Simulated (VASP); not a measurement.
# GaSb (I-4m2) in VASP: notebook

GaSb is run at these levels: LDA; tasks: single point.

Program: VASP 6.6.1. These are calculated values, not measurements. Logs are shortened: lines on timing, memory, paths and dates and some standing lists are left out, and cuts for length are marked.

## Step 1: The cell of the first run

Symmetry: I-4m2, No. 119, tetragonal system. Conventional cell: a = 5.004 Å, b = 5.004 Å, c = 3.324 Å, α = 90.00°, β = 90.00°, γ = 90.00°. Ga (site symmetry -4m2) has 8 Sb at 2.64 to 3.53 Å and 2 Ga at 3.32 Å within 3.6 Å. Sb (site symmetry -4m2) has 8 Ga at 2.64 to 3.53 Å and 2 Sb at 3.32 Å within 3.6 Å.

## Step 2: Single point, LDA

Contents of INCAR:

```
SYSTEM = GaSb
ALGO = Normal
EDIFF = 1E-6
ENCUT = 520
ISIF = 2
ISMEAR = 0
LASPH = .True.
LCHARG = .False.
LREAL = .False.
LWAVE = .False.
NBANDS = 16
NELM = 60
PREC = Accurate
SIGMA = 0.15
```

Contents of KPOINTS:

```
k-points
0
Gamma
  16 16 16
  0 0 0
```

Contents of POSCAR:

```
GaSb
1.0
   -2.5020000000      2.5020000000      1.6617500000
    2.5020000000     -2.5020000000      1.6617500000
    2.5020000000      2.5020000000     -1.6617500000
Ga Sb
1 1
Direct
    0.2500000000      0.7500000000      0.5000000000
    0.0000000000      0.0000000000      0.0000000000
```

Potentials or basis: VASP PAW LDA potentials, release 64 (Ga_d, Sb).

Run with:

```sh
$ cat potpaw_LDA.64/Ga_d/POTCAR potpaw_LDA.64/Sb/POTCAR > POTCAR
$ mpirun -np 1 vasp_std > vasp.out
```

OUTCAR:

```text
SYSTEM = GaSb
   EDIFF = 1E-6
   ENCUT = 520
   ISIF = 2
   ISMEAR = 0
   LASPH = .True.
   LREAL = .False.
   NELM = 60
   PREC = Accurate

 ion  position               nearest neighbor table
   1  0.250  0.750  0.500-   2 2.64   2 2.64   2 2.64   2 2.64
   2  0.000  0.000  0.000-   1 2.64   1 2.64   1 2.64   1 2.64

  LATTYP: Found a body centered tetragonal cell.
 ALAT       =     5.0040000000
 C/A-ratio  =     0.6641686651

  Lattice vectors:

 A1 = (  -2.5020000000,   2.5020000000,   1.6617500000)
 A2 = (   2.5020000000,  -2.5020000000,   1.6617500000)
 A3 = (   2.5020000000,   2.5020000000,  -1.6617500000)

Analysis of symmetry for initial positions (statically):
=====================================================================
 Subroutine PRICEL returns:
 Original cell was already a primitive cell.

 Routine SETGRP: Setting up the symmetry group for a
 body centered tetragonal supercell.

 Subroutine GETGRP returns: Found  8 space group operations
 (whereof  8 operations were pure point group operations)
 out of a pool of 16 trial point group operations.

The static configuration has the point symmetry D_2d.

Analysis of symmetry for dynamics (positions and initial velocities):
=====================================================================
 Subroutine PRICEL returns:
 Original cell was already a primitive cell.

 Routine SETGRP: Setting up the symmetry group for a
 body centered tetragonal supercell.

 Subroutine GETGRP returns: Found  8 space group operations
 (whereof  8 operations were pure point group operations)
 out of a pool of 16 trial point group operations.

The dynamic configuration has the point symmetry D_2d.

 Subroutine INISYM returns: Found  8 space group operations
 (whereof  8 operations are pure point group operations),
 and found     1 'primitive' translations

----------------------------------------------------------------------------------------

                                     Primitive cell

  volume of cell :      41.6102

  direct lattice vectors                    reciprocal lattice vectors
    -2.502000000  2.502000000  1.661750000     0.000000000  0.199840128  0.300887618
     2.502000000 -2.502000000  1.661750000     0.199840128  0.000000000  0.300887618
     2.502000000  2.502000000 -1.661750000     0.199840128  0.199840128  0.000000000

  length of vectors
     3.909145823  3.909145823  3.909145823     0.361205531  0.361205531  0.282616619

  position of ions in fractional coordinates (direct lattice)
     0.250000000  0.750000000  0.500000000
     0.000000000  0.000000000  0.000000000

  ion indices of the primitive-cell ions
   primitive index   ion index
                 1           1
                 2           2

----------------------------------------------------------------------------------------

 KPOINTS: k-points

Automatic generation of k-mesh.
 Grid dimensions read from file:
 generate k-points for:   16   16   16

 Generating k-lattice:

  Cartesian coordinates                     Fractional coordinates (reciprocal lattice)
     0.000000000  0.012490008  0.018805476     0.062500000  0.000000000  0.000000000
     0.012490008  0.000000000  0.018805476     0.000000000  0.062500000  0.000000000
     0.012490008  0.012490008  0.000000000     0.000000000  0.000000000  0.062500000

  Length of vectors
     0.022575346  0.022575346  0.017663539

  Shift w.r.t. Gamma in fractional coordinates (k-lattice)
     0.000000000  0.000000000  0.000000000

 Subroutine IBZKPT returns following result:
 ===========================================

 Found    349 irreducible k-points:

 Following reciprocal coordinates:
            Coordinates               Weight
  0.000000  0.000000  0.000000      1.000000
  0.062500  0.000000 -0.000000      8.000000
  0.125000  0.000000 -0.000000      8.000000
  0.187500  0.000000 -0.000000      8.000000
  0.250000  0.000000 -0.000000      8.000000
  0.312500  0.000000 -0.000000      8.000000
[... 16 lines left out ...]
 -0.125000  0.062500  0.000000     16.000000
 -0.062500  0.062500  0.000000      4.000000
 [... further k-points ...]
   k-points           NKPTS =    349   k-points in BZ     NKDIM =    349   number of bands    NBANDS=     16
   number of dos      NEDOS =    301   number of ions     NIONS =      2
   total plane-waves  NPLWV =  27000
   dimension x,y,z NGX =    30 NGY =   30 NGZ =   30
   dimension x,y,z NGXF=    60 NGYF=   60 NGZF=   60
   ions per type =               1   1
   NGX,Y,Z   is equivalent  to a cutoff of  12.76, 12.76, 12.76 a.u.
   NGXF,Y,Z  is equivalent  to a cutoff of  25.52, 25.52, 25.52 a.u.
 SYSTEM =  GaSb
   PREC   = accura    normal or accurate (medium, high low for compatibility)
   ISTART =      0    job   : 0-new  1-cont  2-samecut
   ICHARG =      2    charge: 1-file 2-atom 10-const
   ISPIN  =      1    spin polarized calculation?
   LNONCOLLINEAR =      F non collinear calculations
   LSORBIT =      F    spin-orbit coupling
   LASPH  =      T    aspherical Exc in radial PAW
   ENCUT  =  520.0 eV  38.22 Ry    6.18 a.u.   7.27  7.27  7.27*2*pi/ulx,y,z
   NELM   =     60;   NELMIN=  2; NELMDL= -5     # of ELM steps
   EDIFF  = 0.1E-05   stopping-criterion for ELM
   LREAL  =      F    real-space projection
   EDIFFG = 0.1E-04   stopping-criterion for IOM
   NSW    =      0    number of steps for IOM
   IBRION =     -1    ionic relax: 0-MD 1-quasi-New 2-CG
   NFREE  =      0    steps in history (QN), initial steepest desc. (CG)
   ISIF   =      2    stress and relaxation
   ISYM   =      2    0-nonsym 1-usesym 2-fastsym
   POTIM  = 0.5000    time-step for ionic-motion
   TEBEG  =    0.0;   TEEND  =   0.0 temperature during run
   PSTRESS=    0.0 pullay stress
   NELECT =      18.0000    total number of electrons
   NUPDOWN=      -1.0000    fix difference up-down
   EMIN   =  10.00;   EMAX   =-10.00  energy-range for DOS
   EFERMI =   0.00;   METHOD = LEGACY
   ISMEAR =     0;   SIGMA  =   0.15  broadening in eV -4-tet -1-fermi 0-gaus
   EFERMI_NEDOS =   21; number of points for ismear=-14 and -15
   IALGO  =     38    algorithm
   IMIX   =      4    mixing-type and parameters
     AMIX     =   0.40;   BMIX     =  1.00
     AMIX_MAG =   1.60;   BMIX_MAG =  1.00
  volume/ion in A,a.u.               =      20.81       140.40
  Fermi-wavevector in a.u.,A,eV,Ry     =   1.238128  2.339723 20.857202  1.532961
  Thomas-Fermi vector in A             =   2.372666
   LORBIT       =      0    0 simple, 1 ext, 2 COOP (PROOUT), +10 PAW based schemes
   GGA     = CA    functional components
   LHFCALC =     F    Hartree Fock is set to
   AEXX    =    0.0000 exact exchange contribution
   IVDW    =     0    specifies the selected vdW correction
   LEPSILON=     F    determine dielectric tensor
   LRPA    =     F    only Hartree local field effects (RPA)
 non-spin polarized calculation
 Gauss-broadening in eV      SIGMA  =   0.15
  energy-cutoff  :      520.00
  volume of cell :       41.61
 maximum number of plane-waves:      1138
 NGX is ok and might be reduce to    30

 number of electron      18.0000006 magnetization

 Free energy of the ion-electron system (eV)
  ---------------------------------------------------
  ext. energy  EPLUGINS =         0.00000000
  ---------------------------------------------------
  free energy    TOTEN  =        -8.18415889 eV

  energy without entropy =       -8.17607936  energy(sigma->0) =       -8.18011913

 E-fermi :   8.1684     XC(G=0): -11.1213

 val. band max:        8.1507337787   @ k =   0.3125   0.1250  -0.0000
 cond. band min:       8.1738239827   @ k =   0.3125   0.0625   0.0625
 fundamental gap:      0.0230902040
 Fermi energy:         8.1683853333

 k-point     1 :       0.0000    0.0000    0.0000
  band No.  band energies     occupation
      1      -7.1308      2.00000
      2      -7.0785      2.00000
      3      -7.0674      2.00000
      4      -7.0488      2.00000
      5      -7.0488      2.00000
      6      -4.9613      2.00000
[... 8 lines left out ...]
     15      17.3978      0.00000
     16      18.0248      0.00000

 k-point     2 :       0.0625    0.0000   -0.0000
  band No.  band energies     occupation
      1      -7.1273      2.00000
      2      -7.0800      2.00000
      3      -7.0664      2.00000
      4      -7.0500      2.00000
      5      -7.0499      2.00000
      6      -4.8863      2.00000
[... 8 lines left out ...]
     15      17.7369      0.00000
     16      18.4097      0.00000

 k-point     3 :       0.1250    0.0000   -0.0000
  band No.  band energies     occupation
      1      -7.1181      2.00000
      2      -7.0840      2.00000
      3      -7.0650      2.00000
      4      -7.0528      2.00000
      5      -7.0522      2.00000
      6      -4.6618      2.00000
[... 8 lines left out ...]
     15      17.8327      0.00000
     16      18.9006      0.00000

 k-point     4 :       0.1875    0.0000   -0.0000
  band No.  band energies     occupation
      1      -7.1103      2.00000
      2      -7.0862      2.00000
      3      -7.0683      2.00000
      4      -7.0555      2.00000
      5      -7.0501      2.00000
      6      -4.2895      2.00000
[... 8 lines left out ...]
     15      17.1946      0.00000
     16      19.7831      0.00000
[... 324 lines left out ...]
 k-point    22 :      -0.1875    0.0625   -0.0000
  band No.  band energies     occupation
      1      -7.1162      2.00000
      2      -7.0881      2.00000
      3      -7.0650      2.00000
      4      -7.0523      2.00000
      5      -7.0477      2.00000
      6      -4.5276      2.00000
[... 8 lines left out ...]
     15      17.2425      0.00000
     16      18.5038      0.00000

 k-point    23 :      -0.1250    0.0625    0.0000
  band No.  band energies     occupation
      1      -7.1251      2.00000
      2      -7.0834      2.00000
      3      -7.0655      2.00000
      4      -7.0502      2.00000
      5      -7.0471      2.00000
      6      -4.7971      2.00000
[... 8 lines left out ...]
     15      17.3296      0.00000
     16      18.1377      0.00000

 k-point    24 :      -0.0625    0.0625    0.0000
  band No.  band energies     occupation
      1      -7.1296      2.00000
      2      -7.0803      2.00000
      3      -7.0668      2.00000
      4      -7.0489      2.00000
      5      -7.0474      2.00000
      6      -4.9167      2.00000
[... 8 lines left out ...]
     15      17.1588      0.00000
     16      18.0717      0.00000

 [... further k-points ...]

------------------------ aborting loop because EDIFF is reached ----------------------------------------

  FORCE on cell =-STRESS in cart. coord.  units (eV):
  Direction    XX          YY          ZZ          XY          YZ          ZX
  --------------------------------------------------------------------------------------
  -------------------------------------------------------------------------------------
  Total        2.8935987      2.8935987      0.4978094      0.0000000     -0.0000000      0.0000000
  in kB      111.4162655    111.4162655     19.1678499      0.0000000     -0.0000000      0.0000000
  external PRESSURE =      80.6667936 kB  Pullay stress =       0.0000000 kB

 VOLUME and BASIS-vectors are now :
 -----------------------------------------------------------------------------
  energy-cutoff  :      520.00
  volume of cell :       41.61
      direct lattice vectors                 reciprocal lattice vectors
    -2.502000000  2.502000000  1.661750000     0.000000000  0.199840128  0.300887618
     2.502000000 -2.502000000  1.661750000     0.199840128  0.000000000  0.300887618
     2.502000000  2.502000000 -1.661750000     0.199840128  0.199840128  0.000000000

 POSITION                                       TOTAL-FORCE (eV/Angst)
 -----------------------------------------------------------------------------------
      2.50200      0.00000      0.83088         0.000000     -0.000000     -0.000000
      0.00000      0.00000      0.00000        -0.000000      0.000000      0.000000
 -----------------------------------------------------------------------------------
    total drift:                                0.000000     -0.000000      0.000000

  FREE ENERGIE OF THE ION-ELECTRON SYSTEM (eV)
  ---------------------------------------------------
  free  energy   TOTEN  =        -8.1841588872 eV

  energy  without entropy=       -8.1760793641  energy(sigma->0) =       -8.18011913
```

Wall time 80 s (1 thread of Intel Xeon 6975P-C (Granite Rapids), shared host); peak memory 0.34 GiB.

Results:

- Free energy: -8.1842 eV
- Pressure: 8.1 GPa
- Band gap on the k mesh: zero (bands 9 and 10 overlap by 5.94 eV)

Caveat: the stress differs along the axes, from 2 to 11 GPa; spin-orbit coupling is left out, which moves the levels of the heavy elements.

(Continued in part 2 of 2.)

The gap in the log of VASP goes by the Fermi energy; the results here count the filled bands.